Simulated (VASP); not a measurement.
A run of VASP 6.6.1 is set up as follows.

File POSCAR:

```
LuH2
1.0
    0.0000000000      2.5357632000      2.5357632000
    2.5357632000      0.0000000000      2.5357632000
    2.5357632000      2.5357632000      0.0000000000
Lu H
1 2
Direct
    0.0000000000      0.0000000000      0.0000000000
    0.2500000000      0.2500000000      0.2500000000
    0.7500000000      0.7500000000      0.7500000000
```

INCAR.step1

```
  PREC = Accurate
  ENCUT = 660
  ISMEAR = -1
  SIGMA = 0.1
  LREAL = False
  LASPH = True
  NELM = 120
  NBANDS = 20
  GGA = PE
  ALGO = Normal
  EDIFF = 1E-5
  LWAVE = True
  LCHARG = False
  GGA_COMPAT = False
```

The input INCAR.step2:

```
  PREC = Accurate
  ENCUT = 660
  EDIFF = 1E-6
  ISMEAR = -1
  SIGMA = 0.1
  LREAL = False
  LASPH = True
  NELM = 120
  ALGO = Normal
  ISIF = 2
  LWAVE = False
  LCHARG = True
  METAGGA = R2SCAN
  LMIXTAU = True
  LELF = True
  LVHAR = True
  NBANDS = 20
  ISTART = 1
  GGA_COMPAT = False
```

File KPOINTS:

```
Automatic mesh
0
Gamma
  11 11 11
```

Potentials or basis: VASP PAW PBE potentials, release 64 (Lu, H).

Launch:

```console
$ cat potpaw_PBE.64/Lu/POTCAR potpaw_PBE.64/H/POTCAR > POTCAR
$ cp INCAR.step1 INCAR
$ mpirun -np 1 vasp_std > vasp.out
$ cp INCAR.step2 INCAR
$ mpirun -np 1 vasp_std > vasp.out
```

(1) What does it give for the band gap on the k mesh?

(2) What does it give for the pressure?

Results:

(1) zero (an odd number of electrons rules out a gap without spin polarisation).

(2) -3.6 GPa.

Caveat: the cell stands under tension; the PAW data sets were made with another functional, which shifts forces and pressure a little; spin-orbit coupling is left out, which moves the levels of the heavy elements; an odd number of electrons without spin polarisation forces a metal; a magnetic or distorted state may lie lower.

Timing: the r2SCAN single point behind this (3 atoms in its input) needed 6.2 min (wall time) on one MPI rank of Intel Xeon (Emerald Rapids). The host was shared, so the time is rough.
